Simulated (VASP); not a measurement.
Sn:

```
Sn
1.0
    -2.94014    2.94014    1.59930
     2.94014   -2.94014    1.59930
     2.94014    2.94014   -1.59930
Sn
2
Direct
  0.00000 0.00000 0.00000
  0.75000 0.25000 0.50000
```

```yaml
Program: VASP 6.6.1
Task: relaxation of cell and atoms
Functional: RPBE
Dispersion: D4
Potentials_or_basis: VASP PAW PBE potentials, release 64 (Sn_d)
Cutoff: 600 eV
k_mesh: 9 × 9 × 9
Occupations: fermi-dirac, width 0.05 eV
Spin: no spin polarisation
```

At the start: pressure -1.4 GPa; volume 27.65 Å³/atom.

Problem. Where does the relaxation end?

Solution. Over 4 steps the energy falls by 3.3 meV/atom and the volume is 26.92 Å³/atom (-2.6 %); space group I4_1/amd (No. 141, to 0.1 Å) before and after.

Step by step:
```
step  energy change (eV)  largest force (eV/Å)  pressure (GPa)  volume (Å³)
   1              0.0000                0.0000           -1.40        55.30
   2             -0.0059                0.0000            0.49        53.38
   3             -0.0066                0.0000            0.01        53.84
   4             -0.0067                0.0000            0.00        53.84
```

Final structure:
```yaml
crystal:
  lattice:
    - [-2.91756, 2.91756, 1.58115]
    - [2.91756, -2.91756, 1.58115]
    - [2.91756, 2.91756, -1.58115]
  atoms:
    - { symbol: Sn, position: [0.00000, 0.00000, 0.00000] }
    - { symbol: Sn, position: [0.75000, 0.25000, 0.50000] }
```

Caveat: the PAW data sets were made with another functional, which shifts forces and pressure a little.

Timing: the RPBE+D4 cell relaxation behind this (2 atoms in its input) needed 2 min on one MPI rank of Intel Xeon 6975P-C (Granite Rapids). The command was `mpirun -np 1 vasp_std > vasp.out`. The host was shared, so the time is rough.
